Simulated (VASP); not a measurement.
The system is SrOs2.

```
CELL_PARAMETERS angstrom
4.13197 0.00000 0.00000
-2.06598 3.57839 0.00000
0.00000 0.00000 5.05888
ATOMIC_POSITIONS crystal
Sr 0.00000 0.00000 0.00000
Os 0.33333 0.66667 0.48635
Os 0.66667 0.33333 0.51365
```

The cell was generated, and may not be a known phase.

| Quantity | Value |
| --- | --- |
| Program | VASP 6.6.1 |
| Task | relaxation of cell and atoms |
| Functional | PBE |
| Potentials or basis | VASP PAW PBE potentials, release 64 (Sr_sv, Os) |
| Cutoff | 600 eV |
| k mesh | 12 × 12 × 10 |
| Occupations | gaussian, width 0.1 eV |
| Spin | no spin polarisation |

At the start: pressure -0.3 GPa; volume 24.93 Å³/atom.

**Question.** How do energy, volume and symmetry change on relaxing?

**Answer.** Over 16 steps the energy falls by 2.5 meV/atom and the volume is 24.74 Å³/atom (-0.8 %); space group P-3m1 (No. 164, to 0.1 Å) before and after.

Step by step:
```tsv
step	energy change (eV)	largest force (eV/Å)	pressure (GPa)	volume (Å³)
1	0.0000	0.0980	-0.32	74.80
2	-0.0009	0.1201	0.41	74.27
3	-0.0009	0.1191	0.40	74.29
4	-0.0016	0.1165	0.39	74.23
5	-0.0032	0.1039	0.36	74.05
6	-0.0035	0.0307	0.29	73.70
7	-0.0039	0.0715	0.32	73.86
8	-0.0050	0.0472	0.03	74.03
9	-0.0054	0.0286	-0.84	74.57
10	-0.0058	0.0021	-0.49	74.35
11	-0.0065	0.0013	-0.37	74.32
12	-0.0073	0.0046	-0.15	74.27
13	-0.0069	0.0234	0.27	74.17
14	-0.0074	0.0109	0.00	74.23
15	-0.0074	0.0100	-0.01	74.24
16	-0.0074	0.0087	-0.01	74.23
```

Final structure:
```xyz
3
Lattice="4.1147 0.0000 0.0000 -2.0574 3.5634 0.0000 0.0000 0.0000 5.0626" Properties=species:S:1:pos:R:3 pbc="T T T"
Sr    0.0000    0.0000    5.0626
Os    0.0000    2.3756    2.4129
Os    2.0574    1.1878    2.6497
```

Time and hardware: the PBE cell relaxation behind this (3 atoms in its input) took 17 min (wall time) on one MPI rank of Intel Xeon 6975P-C (Granite Rapids). The command was `mpirun -np 1 vasp_std > vasp.out`. The host was shared, so the time is rough.
